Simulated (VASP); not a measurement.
Wanted: the native input for a VASP 6.6.1 run.

```
Task                   : relaxation of cell and atoms
Functional             : PBE
Potentials or basis    : VASP PAW PBE potentials, release 64 (Ba_sv, Y_sv)
Cutoff                 : 600 eV
k mesh                 : 4 × 4 × 4
Occupations            : gaussian, width 0.1 eV
Spin                   : no spin polarisation
Dipole correction      : no
Further INCAR settings : ALGO = Fast; EDIFF = 1e-06; IBRION = 2; EDIFFG = -0.04; NSW = 90; ISIF = 3
```

The structure of BaY lies in POSCAR:

```
BaY
1.0
    4.0433183503      0.0000000000      0.0000000000
    0.0000000000      4.0433183503      0.0000000000
    0.0000000000      0.0000000000      4.0433183503
Ba Y
1 1
Direct
    0.0000000000      0.0000000000      0.0000000000
    0.5000000000      0.5000000000      0.5000000000
```

The input as run:

INCAR

```
SYSTEM = BaY
PREC = Accurate
ENCUT = 600
EDIFF = 1E-6
ISMEAR = 0
SIGMA = 0.1
LREAL = .False.
LASPH = .True.
NELM = 60
ALGO = Fast
ISIF = 3
LWAVE = .False.
LCHARG = .False.
GGA = PE
IBRION = 2
NSW = 90
EDIFFG = -0.04
```

KPOINTS

```
Automatic mesh
0
Gamma
  4 4 4
  0 0 0
```

Potentials or basis: VASP PAW PBE potentials, release 64 (Ba_sv, Y_sv).

The run is started by

```sh
$ cat potpaw_PBE.64/Ba_sv/POTCAR potpaw_PBE.64/Y_sv/POTCAR > POTCAR
$ mpirun -np 1 vasp_std > vasp.out
```

Results of the run:

```yaml
Relaxed_volume: 44.03 Å³/atom
Relaxed_cell: a = 4.449 Å, b = 4.449 Å, c = 4.449 Å, α = 90.00°, β = 90.00°, γ = 90.00°
Space_group_after_relaxing_to_0.1_Å: Pm-3m (No. 221)
Energy_gained_by_relaxing: 246.7 meV/atom
Ionic_steps: 3
Pressure_after_relaxing: 0.1 GPa
Band_gap_on_the_k_mesh: zero (an odd number of electrons rules out a gap without spin polarisation)
```

Caveat: the k points lie up to 0.35 Å⁻¹ apart in the final cell, too coarse for converged energies and pressures of a metal; the volume moved by over 15 % at a fixed basis, so the end points are rough; spin-orbit coupling is left out, which moves the levels of the heavy elements.

Wall time 64 s on 1 thread of Intel(R) Xeon(R) 6975P-C (Granite Rapids), with other jobs on the host, peak memory 0.2 GiB.
